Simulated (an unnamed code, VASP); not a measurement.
## MoS2 in VASP and in the unnamed code

The input INCAR:

```
ALGO = Normal
EDIFF = 1E-7
ENCUT = 520
GGA = PE
ISIF = 2
ISMEAR = 0
LASPH = T
LCHARG = T
LELF = T
LREAL = F
LVHAR = T
LWAVE = F
NBANDS = 20
NELM = 80
PREC = Accurate
SIGMA = 0.02
```

KPOINTS

```
k-points
0
Gamma
  12 12 12
```

File POSCAR:

```
MoS2
1.0
    1.5925920617      0.9194834555      7.3767786533
   -1.5925920617      0.9194834555      7.3767786533
    0.0000000000     -1.8389669110      7.3767786533
Mo S
1 2
Direct
    0.0006775877      0.0006775877      0.0006775877
    0.4046242072      0.4046242072      0.4046242072
    0.2633982051      0.2633982051      0.2633982051
```

Input for the unnamed code:

```yaml
crystal:
  lattice:
    - [1.5925920617, 0.9194834555, 7.3767786533]
    - [-1.5925920617, 0.9194834555, 7.3767786533]
    - [0.0, -1.838966911, 7.3767786533]
  atoms:
    - { symbol: Mo, position: [0.0006775877, 0.0006775877, 0.0006775877] }
    - { symbol: S, position: [0.4046242072, 0.4046242072, 0.4046242072] }
    - { symbol: S, position: [0.2633982051, 0.2633982051, 0.2633982051] }
basis:
  ecutwfc: 420
kpoints:
  mp_grid: { grid: [12, 12, 12] }
  band_path: { path: [VBM, CBM], npoints: 2 }
hamiltonian:
  xc: pbe
scf:
  occupations: { method: gaussian, width: 0.02 }
output:
  forces: true
  stress: true
  eigenvalues: true
checkpoint:
  read: start.run
  write: ck
  compress: false
  write_wavefunctions: false
  write_every: 100000
```

Alike in both runs: task single point; functional PBE; k mesh 12 × 12 × 12; occupations gaussian, width 0.02 eV; no spin polarisation.

|  | VASP | unnamed code |
| --- | --- | --- |
| version | VASP 6.6.1 | unnamed code |
| potentials or method | VASP PAW PBE potentials, release 64 (Mo_sv, S) | scalar-relativistic, plane waves, PAW |
| plane-wave cutoff (eV) | 520 | 420 |
| valence electrons in the cell | 26 | 26 |

The unnamed code gave:

| Property | Result |
| --- | --- |
| gap on the k mesh at the Fermi level (eV) | 1.44 |
| least direct gap on the mesh (eV) | 1.67 |
| pressure (GPa) | 0.0 |
| rms of the force components (eV/Å) | 0.001 |

**Question.** Which values does VASP return?

**Answer.** gap on the k mesh at the Fermi level (eV): 1.45; least direct gap on the mesh (eV): 1.68; pressure (GPa): -0.1; rms of the force components (eV/Å): 0.007.

Atom by atom the forces differ by 0.006 eV/Å (rms over components). The functional is the same, so the differences come from potentials, cutoffs and numerics.

Cost of the runs:

|  | VASP | unnamed code |
| --- | --- | --- |
| wall time | not given | 51 s |
| run on | 1 core | 1 thread |
| processor | Intel Xeon 6975P-C (Granite Rapids) | not recorded |
| launch command | `mpirun -np 1 vasp_std > vasp.out` | `dft run input.yaml --threads 1 --pin off --max-ram 1331MiB --backend cpu --events-out ev --progress --plain --runs-dir out` |

Each time is that of a single run on a shared host, so it is rough. A run may also have computed things that aren't shown. The unnamed code was a development build.
